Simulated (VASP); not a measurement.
# Hf2N in VASP: notebook

Hf2N is run at these levels: PBEsol; tasks: single point.

Program: VASP 6.6.1. These are calculated values, not measurements. Logs are shortened: lines on timing, memory, paths and dates and some standing lists are left out, and cuts for length are marked.

## Step 1: The cell of the first run

The cell holds a slab with vacuum, 12 atoms: a = 3.193 Å, b = 3.193 Å, c = 24.930 Å, α = 90.00°, β = 90.00°, γ = 120.00°.

## Step 2: Single point, PBEsol

The input, INCAR:

```
ALGO = Normal
DIPOL = 0.5 0.5 0.500
EDIFF = 1E-6
ENCUT = 520
GGA = PS
GGA_COMPAT = F
IDIPOL = 3
ISIF = 2
ISMEAR = 0
LASPH = T
LCHARG = F
LDIPOL = T
LREAL = F
LWAVE = F
NBANDS = 62
NELM = 120
NELMDL = -8
PREC = Accurate
SIGMA = 0.1
```

The input, KPOINTS:

```
k-points
0
Gamma
  12 12 1
```

The input, POSCAR:

```
Hf2N
1.0
    3.1933492915      0.0000000000      0.0000000000
   -1.5966746458      2.7655216096      0.0000000000
    0.0000000000      0.0000000000     24.9303964905
Hf N
8 4
Direct
    0.6666666667      0.3333333333      0.1403908679
    0.0000000000      0.0000000000      0.2412324006
    0.6666666667      0.3333333333      0.3454058171
    0.3333333333      0.6666666667      0.4495792337
    0.6666666667      0.3333333333      0.5504207663
    0.3333333333      0.6666666667      0.6545941829
    0.0000000000      0.0000000000      0.7587675994
    0.3333333333      0.6666666667      0.8596091321
    0.3333333333      0.6666666667      0.2938924327
    0.0000000000      0.0000000000      0.3969192015
    0.0000000000      0.0000000000      0.6030807985
    0.6666666667      0.3333333333      0.7061075673
```

Potentials or basis: VASP PAW PBE potentials, release 64 (Hf_pv, N).

Command:

```bash
$ cat potpaw_PBE.64/Hf_pv/POTCAR potpaw_PBE.64/N/POTCAR > POTCAR
$ mpirun -np 1 vasp_std > vasp.out
```

OUTCAR:

```text
EDIFF = 1E-6
   ENCUT = 520
   GGA = PS
   ISIF = 2
   ISMEAR = 0
   LASPH = T
   LREAL = F
   NELM = 120
   NELMDL = -8
   PREC = Accurate

 ion  position               nearest neighbor table
   1  0.667  0.333  0.140-   2 3.12   2 3.12   2 3.12
   2  0.000  0.000  0.241-   9 2.26   9 2.26   9 2.26   1 3.12   1 3.12   1 3.12   3 3.18   3 3.18
                             3 3.18
   3  0.667  0.333  0.345-   9 2.25   9 2.25  10 2.25  10 2.25  10 2.25   9 2.25   2 3.18   2 3.18
                             2 3.18   4 3.18   4 3.18   4 3.18
   4  0.333  0.667  0.450-  10 2.26  10 2.26  10 2.26   5 3.12   5 3.12   5 3.12   3 3.18   3 3.18
                             3 3.18
   5  0.667  0.333  0.550-  11 2.26  11 2.26  11 2.26   4 3.12   4 3.12   4 3.12   6 3.18   6 3.18
                             6 3.18
   6  0.333  0.667  0.655-  12 2.25  12 2.25  11 2.25  11 2.25  11 2.25  12 2.25   7 3.18   7 3.18
                             7 3.18   5 3.18   5 3.18   5 3.18
   7  0.000  0.000  0.759-  12 2.26  12 2.26  12 2.26   8 3.12   8 3.12   8 3.12   6 3.18   6 3.18
                             6 3.18
   8  0.333  0.667  0.860-   7 3.12   7 3.12   7 3.12
   9  0.333  0.667  0.294-   3 2.25   3 2.25   3 2.25   2 2.26   2 2.26   2 2.26
  10  0.000  0.000  0.397-   3 2.25   3 2.25   3 2.25   4 2.26   4 2.26   4 2.26
  11  0.000  0.000  0.603-   6 2.25   6 2.25   6 2.25   5 2.26   5 2.26   5 2.26
  12  0.667  0.333  0.706-   6 2.25   6 2.25   6 2.25   7 2.26   7 2.26   7 2.26

  LATTYP: Found a hexagonal cell.
 ALAT       =     3.1933492915
 C/A-ratio  =     7.8069745007

  Lattice vectors:

 A1 = (   3.1933492915,   0.0000000000,   0.0000000000)
 A2 = (  -1.5966746458,   2.7655216096,   0.0000000000)
 A3 = (   0.0000000000,   0.0000000000,  24.9303964905)

Analysis of symmetry for initial positions (statically):
=====================================================================
 Subroutine PRICEL returns:
 Original cell was already a primitive cell.

 Routine SETGRP: Setting up the symmetry group for a
 hexagonal supercell.

 Subroutine GETGRP returns: Found 12 space group operations
 (whereof 12 operations were pure point group operations)
 out of a pool of 24 trial point group operations.

The static configuration has the point symmetry D_3d.

Analysis of symmetry for dynamics (positions and initial velocities):
=====================================================================
 Subroutine PRICEL returns:
 Original cell was already a primitive cell.

 Routine SETGRP: Setting up the symmetry group for a
 hexagonal supercell.

 Subroutine GETGRP returns: Found 12 space group operations
 (whereof 12 operations were pure point group operations)
 out of a pool of 24 trial point group operations.

The dynamic configuration has the point symmetry D_3d.

 Subroutine INISYM returns: Found 12 space group operations
 (whereof 12 operations are pure point group operations),
 and found     1 'primitive' translations

----------------------------------------------------------------------------------------

                                     Primitive cell

  volume of cell :     220.1672

  direct lattice vectors                    reciprocal lattice vectors
     3.193349292  0.000000000  0.000000000     0.313150836  0.180797719  0.000000000
    -1.596674646  2.765521610  0.000000000     0.000000000  0.361595439  0.000000000
     0.000000000  0.000000000 24.930396491     0.000000000  0.000000000  0.040111677

  length of vectors
     3.193349292  3.193349292 24.930396491     0.361595439  0.361595439  0.040111677

  position of ions in fractional coordinates (direct lattice)
     0.666666667  0.333333333  0.140390868
     0.000000000  0.000000000  0.241232401
     0.666666667  0.333333333  0.345405817
     0.333333333  0.666666667  0.449579234
     0.666666667  0.333333333  0.550420766
     0.333333333  0.666666667  0.654594183
     0.000000000  0.000000000  0.758767599
     0.333333333  0.666666667  0.859609132
     0.333333333  0.666666667  0.293892433
     0.000000000  0.000000000  0.396919201
     0.000000000  0.000000000  0.603080799
     0.666666667  0.333333333  0.706107567

  ion indices of the primitive-cell ions
   primitive index   ion index
                 1           1
[... 26 lines left out ...]

  Length of vectors
     0.030132953  0.030132953  0.040111677

  Shift w.r.t. Gamma in fractional coordinates (k-lattice)
     0.000000000  0.000000000  0.000000000

 Subroutine IBZKPT returns following result:
 ===========================================

 Found     19 irreducible k-points:

 Following reciprocal coordinates:
            Coordinates               Weight
  0.000000  0.000000  0.000000      1.000000
  0.083333  0.000000  0.000000      6.000000
  0.166667 -0.000000  0.000000      6.000000
  0.250000  0.000000  0.000000      6.000000
  0.333333 -0.000000  0.000000      6.000000
  0.416667 -0.000000  0.000000      6.000000
[... 11 lines left out ...]
  0.333333  0.250000  0.000000     12.000000
  0.333333  0.333333  0.000000      2.000000
   k-points           NKPTS =     19   k-points in BZ     NKDIM =     19   number of bands    NBANDS=     62
   number of dos      NEDOS =    301   number of ions     NIONS =     12
   total plane-waves  NPLWV = 110592
   dimension x,y,z NGX =    24 NGY =   24 NGZ =  192
   dimension x,y,z NGXF=    48 NGYF=   48 NGZF=  384
   ions per type =               8   4
   NGX,Y,Z   is equivalent  to a cutoff of  12.49, 12.49, 12.80 a.u.
   NGXF,Y,Z  is equivalent  to a cutoff of  24.99, 24.99, 25.61 a.u.
 SYSTEM =  unknown system
   PREC   = accura    normal or accurate (medium, high low for compatibility)
   ISTART =      0    job   : 0-new  1-cont  2-samecut
   ICHARG =      2    charge: 1-file 2-atom 10-const
   ISPIN  =      1    spin polarized calculation?
   LNONCOLLINEAR =      F non collinear calculations
   LSORBIT =      F    spin-orbit coupling
   LASPH  =      T    aspherical Exc in radial PAW
   ENCUT  =  520.0 eV  38.22 Ry    6.18 a.u.   5.94  5.94 46.35*2*pi/ulx,y,z
   NELM   =    120;   NELMIN=  2; NELMDL= -8     # of ELM steps
   EDIFF  = 0.1E-05   stopping-criterion for ELM
   LREAL  =      F    real-space projection
   EDIFFG = 0.1E-04   stopping-criterion for IOM
   NSW    =      0    number of steps for IOM
   IBRION =     -1    ionic relax: 0-MD 1-quasi-New 2-CG
   NFREE  =      0    steps in history (QN), initial steepest desc. (CG)
   ISIF   =      2    stress and relaxation
   ISYM   =      2    0-nonsym 1-usesym 2-fastsym
   POTIM  = 0.5000    time-step for ionic-motion
   TEBEG  =    0.0;   TEEND  =   0.0 temperature during run
   PSTRESS=    0.0 pullay stress
   NELECT =     100.0000    total number of electrons
   NUPDOWN=      -1.0000    fix difference up-down
   EMIN   =  10.00;   EMAX   =-10.00  energy-range for DOS
   EFERMI =   0.00;   METHOD = LEGACY
   ISMEAR =     0;   SIGMA  =   0.10  broadening in eV -4-tet -1-fermi 0-gaus
   EFERMI_NEDOS =   21; number of points for ismear=-14 and -15
   IALGO  =     38    algorithm
   IMIX   =      4    mixing-type and parameters
     AMIX     =   0.40;   BMIX     =  1.00
     AMIX_MAG =   1.60;   BMIX_MAG =  1.00
  volume/ion in A,a.u.               =      18.35       123.81
  Fermi-wavevector in a.u.,A,eV,Ry     =   1.258415  2.378060 21.546305  1.583609
  Thomas-Fermi vector in A             =   2.392026
   LORBIT       =      0    0 simple, 1 ext, 2 COOP (PROOUT), +10 PAW based schemes
   GGA     = PS    functional components
   LHFCALC =     F    Hartree Fock is set to
   AEXX    =    0.0000 exact exchange contribution
   IVDW    =     0    specifies the selected vdW correction
   LEPSILON=     F    determine dielectric tensor
   LRPA    =     F    only Hartree local field effects (RPA)
 non-spin polarized calculation
 Gauss-broadening in eV      SIGMA  =   0.10
  energy-cutoff  :      520.00
  volume of cell :      220.17
 maximum number of plane-waves:      5994
 NGX is ok and might be reduce to    24
   NGX = 11   NGY = 11   NGZ = 93

 dipolmoment           0.000000      0.000000     -0.000000 electrons x Angstroem

 number of electron     100.0000020 magnetization

 dipolmoment           0.000000      0.000000      0.000000 electrons x Angstroem

 Free energy of the ion-electron system (eV)
  ---------------------------------------------------
  ext. energy  EPLUGINS =         0.00000000
  ---------------------------------------------------
  free energy    TOTEN  =      -132.40047296 eV

  energy without entropy =     -132.35938468  energy(sigma->0) =     -132.37992882

 E-fermi :   4.4680     XC(G=0): -10.6638

 val. band max:        4.4615970977   @ k =   0.2500   0.0833   0.0000
 cond. band min:       4.4681085396   @ k =   0.2500   0.0000   0.0000
 fundamental gap:      0.0065114419
 Fermi energy:         4.4680147766

 k-point     1 :       0.0000    0.0000    0.0000
  band No.  band energies     occupation
      1     -27.0877      2.00000
      2     -27.0711      2.00000
      3     -26.5108      2.00000
      4     -26.5108      2.00000
      5     -26.5108      2.00000
      6     -26.5108      2.00000
[... 1224 lines left out ...]
     61       7.1849      0.00000
     62       7.8885      0.00000

------------------------ aborting loop because EDIFF is reached ----------------------------------------

 vacuum level on the upper side and lower side of the slab       (xc-potential included)        -2.028        -2.028

  FORCE on cell =-STRESS in cart. coord.  units (eV):
  Direction    XX          YY          ZZ          XY          YZ          ZX
  --------------------------------------------------------------------------------------
  -------------------------------------------------------------------------------------
  Total       -5.4451707     -5.4451707     -2.9955985      0.0000000      0.0000000      0.0000000
  in kB      -39.6250126    -39.6250126    -21.7992486      0.0000000      0.0000000      0.0000000
  external PRESSURE =     -33.6830913 kB  Pullay stress =       0.0000000 kB

 VOLUME and BASIS-vectors are now :
 -----------------------------------------------------------------------------
  energy-cutoff  :      520.00
  volume of cell :      220.17
      direct lattice vectors                 reciprocal lattice vectors
     3.193349292  0.000000000  0.000000000     0.313150836  0.180797719  0.000000000
    -1.596674646  2.765521610  0.000000000     0.000000000  0.361595439  0.000000000
     0.000000000  0.000000000 24.930396491     0.000000000  0.000000000  0.040111677

 POSITION                                       TOTAL-FORCE (eV/Angst)
 -----------------------------------------------------------------------------------
      1.59667      0.92184      3.50000         0.000000     -0.000000      0.416731
      0.00000      0.00000      6.01402        -0.000000      0.000000     -0.519539
      1.59667      0.92184      8.61110         0.000000      0.000000      0.317454
     -0.00000      1.84368     11.20819        -0.000000     -0.000000     -0.212520
      1.59667      0.92184     13.72221        -0.000000      0.000000      0.212520
     -0.00000      1.84368     16.31929        -0.000000     -0.000000     -0.317454
      0.00000      0.00000     18.91638        -0.000000     -0.000000      0.519539
     -0.00000      1.84368     21.43040        -0.000000      0.000000     -0.416731
     -0.00000      1.84368      7.32685        -0.000000     -0.000000      0.009828
      0.00000      0.00000      9.89535        -0.000000     -0.000000     -0.075148
      0.00000      0.00000     15.03504        -0.000000      0.000000      0.075148
      1.59667      0.92184     17.60354         0.000000      0.000000     -0.009828
 -----------------------------------------------------------------------------------
    total drift:                               -0.000000      0.000000      0.000000

  FREE ENERGIE OF THE ION-ELECTRON SYSTEM (eV)
  ---------------------------------------------------
  free  energy   TOTEN  =      -132.4004729647 eV

  energy  without entropy=     -132.3593846795  energy(sigma->0) =     -132.37992882

 vacuum level on the upper side and lower side of the slab         6.910         6.910
```

It took 21 min on 1 thread of Oxide Virtual Turin-like, shared host; peak memory 0.4 GiB.

What came out:

- Free energy: -132.4005 eV
- Largest force: 0.520 eV/Å
- Band gap on the k mesh: zero (bands 50 and 51 overlap by 0.86 eV)

Forces in eV/Å, atoms in the order of the input:
```
Hf   0.000  0.000  0.417
Hf   0.000  0.000 -0.520
Hf   0.000  0.000  0.317
Hf   0.000  0.000 -0.213
Hf   0.000  0.000  0.213
Hf   0.000  0.000 -0.317
Hf   0.000  0.000  0.520
Hf   0.000  0.000 -0.417
N    0.000  0.000  0.010
N    0.000  0.000 -0.075
N    0.000  0.000  0.075
N    0.000  0.000 -0.010
```

Caveat: the PAW data sets were made with another functional, which shifts forces and pressure a little; spin-orbit coupling is left out, which moves the levels of the heavy elements.

(Continued in part 2 of 2.)

The gap in the log of VASP goes by the Fermi energy; the results here count the filled bands.